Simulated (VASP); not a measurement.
Input of a VASP 6.6.1 run:

INCAR

```
PREC = Accurate
ENCUT = 520
EDIFF = 1E-6
ISMEAR = 0
SIGMA = 0.005
LREAL = F
LASPH = T
NELM = 120
ALGO = Normal
ISIF = 2
LWAVE = F
LCHARG = F
GGA = PE
IVDW = 12
NBANDS = 16
GGA_COMPAT = F
NELMDL = -8
```

The input KPOINTS:

```
Automatic mesh
0
Gamma
  1 1 1
```

File POSCAR:

```
H4CS
1.0
   13.5797842126      0.0000000000      0.0000000000
    0.0000000000     14.0797842126      0.0000000000
    0.0000000000      0.0000000000     14.5797842126
S C H
1 1 4
Direct
    0.5458785100      0.4785744400      0.5827843300
    0.4934017100      0.5314308300      0.4797431200
    0.5247832100      0.3872909100      0.5617619100
    0.5313557400      0.5067348200      0.4179066000
    0.5045656500      0.6082371900      0.4863961900
    0.4142871500      0.5172979400      0.4746820200
```

Potentials or basis: VASP PAW PBE potentials, release 64 (S, C, H).

The run is started by

```console
$ cat potpaw_PBE.64/S/POTCAR potpaw_PBE.64/C/POTCAR potpaw_PBE.64/H/POTCAR > POTCAR
$ mpirun -np 1 vasp_gam > vasp.out
```

Problem. Predict the dispersion energy per atom.

Solution. -0.014 eV.

Problem. What does it give for the largest force?

Solution. 0.087 eV/Å.

Problem. What does it give for the gap between the frontier levels?

Solution. 4.66 eV.

Forces on the atoms (eV/Å):
```
S   -0.039 -0.046 -0.064
C    0.033 -0.023  0.064
H    0.017  0.067  0.019
H    0.007 -0.003 -0.016
H    0.000  0.005 -0.001
H   -0.018  0.000 -0.002
```

Time and hardware: the PBE+D3(BJ) single point behind this (6 atoms in its input) needed 4.8 min on one MPI rank of Intel Xeon 8481C. The host was shared, so the time is rough.
